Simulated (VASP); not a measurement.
Wanted: the native input for a VASP 6.6.1 run.

- Task: relaxation of cell and atoms
- Functional: PBE
- Potentials or basis: VASP PAW PBE potentials, release 64 (Na_pv, B, I)
- Cutoff: 600 eV
- k mesh: 6 × 6 × 4
- Occupations: gaussian, width 0.1 eV
- Spin: no spin polarisation
- Dipole correction: no
- Further INCAR settings: ALGO = Normal; EDIFF = 1e-07; IBRION = 2; EDIFFG = -0.04; NSW = 90; ISIF = 3

The structure of NaBI2 lies in POSCAR:

```
NaBI2
1.0
    4.1736682200      0.0000000000      0.0000000000
   -2.0868341100      3.6145027000      0.0000000000
    0.0000000000      0.0000000000      6.4691857400
Na B I
1 1 2
Direct
    0.0000000000      0.0000000000      0.0000000000
    0.0000000000      0.0000000000      0.5000000000
    0.3333333300      0.6666666700      0.2500000000
    0.6666666700      0.3333333300      0.7500000000
```

The input as run:

INCAR

```
SYSTEM = NaBI2
PREC = Accurate
ENCUT = 600
EDIFF = 1E-7
ISMEAR = 0
SIGMA = 0.1
LREAL = .FALSE.
LASPH = .TRUE.
NELM = 100
ALGO = Normal
ISIF = 3
LWAVE = .FALSE.
LCHARG = .FALSE.
GGA = PE
IBRION = 2
NSW = 90
EDIFFG = -0.04
```

KPOINTS

```
regular mesh
0
G
  6 6 4
  0 0 0
```

Potentials or basis: VASP PAW PBE potentials, release 64 (Na_pv, B, I).

Run with:

```bash
$ cat potpaw_PBE.64/Na_pv/POTCAR potpaw_PBE.64/B/POTCAR potpaw_PBE.64/I/POTCAR > POTCAR
$ mpirun -np 1 vasp_std > vasp.out
```

Results of the run:

```
Relaxed volume                        : 29.20 Å³/atom
Relaxed cell                          : a = 4.318 Å, b = 4.318 Å, c = 7.235 Å, α = 90.00°, β = 90.00°, γ = 120.00°
Space group after relaxing (to 0.1 Å) : P-3m1 (No. 164)
Energy gained by relaxing             : 121.8 meV/atom
Ionic steps                           : 11
Pressure after relaxing               : 0.0 GPa
Largest force after relaxing          : 0.022 eV/Å
Band gap on the k mesh                : 1.58 eV (least direct gap 1.89 eV)
```

Caveat: the volume moved by over 15 % at a fixed basis, so the end points are rough; spin-orbit coupling is left out, which moves the levels of the heavy elements.

Wall time 7.3 min on 1 thread of Intel(R) Xeon(R) Processor (Emerald Rapids), on a shared host, peak memory 0.29 GiB.
